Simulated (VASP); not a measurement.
Here is a VASP 6.6.1 calculation.

Contents of INCAR:

```
SYSTEM = K
PREC     = Accurate       ! precision mode
ENCUT    = 600            ! plane-wave cutoff, eV
EDIFF    = 1E-7           ! SCF threshold, eV
ISMEAR   = 1              ! smearing method
SIGMA    = 0.05           ! smearing width, eV
LREAL    = .False.        ! projectors in reciprocal space
LASPH    = .True.         ! aspherical terms in the spheres
NELM     = 100            ! most SCF steps
ALGO     = Normal         ! electronic algorithm
ISIF     = 3              ! what is computed and relaxed
LWAVE    = .False.        ! write WAVECAR
LCHARG   = .False.        ! write CHGCAR
GGA      = PS             ! functional
IBRION   = 2              ! ionic algorithm
NSW      = 80             ! ionic steps
EDIFFG   = -0.02          ! ionic threshold
PSTRESS  = 100.0
```

KPOINTS

```
regular mesh
0
Gamma
  10 10 10
  0 0 0
```

Contents of POSCAR:

```
K
1.0
    4.2800000000      0.0000000000      0.0000000000
    0.0000000000      4.2800000000      0.0000000000
    0.0000000000      0.0000000000      4.2800000000
K
1
Direct
    0.0000000000      0.0000000000      0.0000000000
```

Potentials or basis: VASP PAW PBE potentials, release 64 (K_sv).

Run with:

```bash
$ cat potpaw_PBE.64/K_sv/POTCAR > POTCAR
$ mpirun -np 1 vasp_std > vasp.out
```

(1) Estimate the relaxed volume.

(2) What does it give for the space group after relaxing (to 0.1 Å)?

(3) Predict the relaxed cell.

(4) Predict the band gap on the k mesh.

## Answers

(1) 34.06 Å³/atom.

(2) Pm-3m (No. 221).

(3) a = 3.241 Å, b = 3.241 Å, c = 3.241 Å, α = 90.00°, β = 90.00°, γ = 90.00°.

(4) zero (an odd number of electrons rules out a gap without spin polarisation).

Caveat: the cell is relaxed towards a set pressure, so the run minimises the enthalpy, not the energy; the volume moved by over 15 % at a fixed basis, so the end points are rough; the PAW data sets were made with another functional, which shifts forces and pressure a little.

Run time: the PBEsol cell relaxation behind this needed 2.7 min of wall time on one MPI rank of AMD EPYC 7R13 (Zen 3). The host was shared with other jobs, which can slow a run.
